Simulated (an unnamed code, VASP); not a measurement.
**Two plane-wave programs on CdTe3**

```
Cd Te
1.0
     5.67398    0.00000    0.00000
     0.00000    5.67398    0.00000
     0.00000    0.00000    5.67398
Cd Te
1 3
Direct
  0.00000 0.00000 0.00000
  0.50000 0.00000 0.00000
  0.00000 0.50000 0.00000
  0.00000 0.00000 0.50000
```

Alike in both runs: functional PBE; k mesh 4 × 4 × 4; occupations gaussian, width 0.2 eV; no spin polarisation.

The unnamed code relaxed the structure, and its values are those at the end. VASP's run is a single point on that final structure, the one shown.

|  | VASP | unnamed code |
| --- | --- | --- |
| version | VASP 6.6.1 | unnamed code |
| potentials or method | VASP PAW PBE potentials, release 64 (Cd, Te) | scalar-relativistic, plane waves, PAW |
| plane-wave cutoff (eV) | 520 | 420 |
| valence electrons in the cell | 30 | 68 |

|  | VASP | unnamed code | unnamed code less VASP |
| --- | --- | --- | --- |
| gap on the k mesh at the Fermi level (eV) | none | none | - |
| pressure (GPa) | 0.4 | 0.3 | -0.07 |

A gap of «none» marks a metal or a gap that the smearing closes. VASP's potentials hold 30 valence electrons a cell and the unnamed code's 68, so a difference there can come from the potentials and not from the codes.

Neither program's run includes spin-orbit coupling.

Time and hardware:

|  | unnamed code | VASP |
| --- | --- | --- |
| wall time | 10 s | not given |
| run on | 1 thread | 1 core |
| processor | Intel Xeon 6975P-C (Granite Rapids) | Intel Xeon 6975P-C (Granite Rapids) |
| launch command | `dft run input.yaml --threads 1 --pin off --max-ram 2560MiB --backend cpu --events-out ev --progress --plain --runs-dir out` | `mpirun -np 1 vasp_std > vasp.out` |

Each run was timed once on a shared host, so it is rough. The unnamed code's time covers its whole relaxation, of 5 steps. The unnamed code was a development build. These times show the scale of the cost.
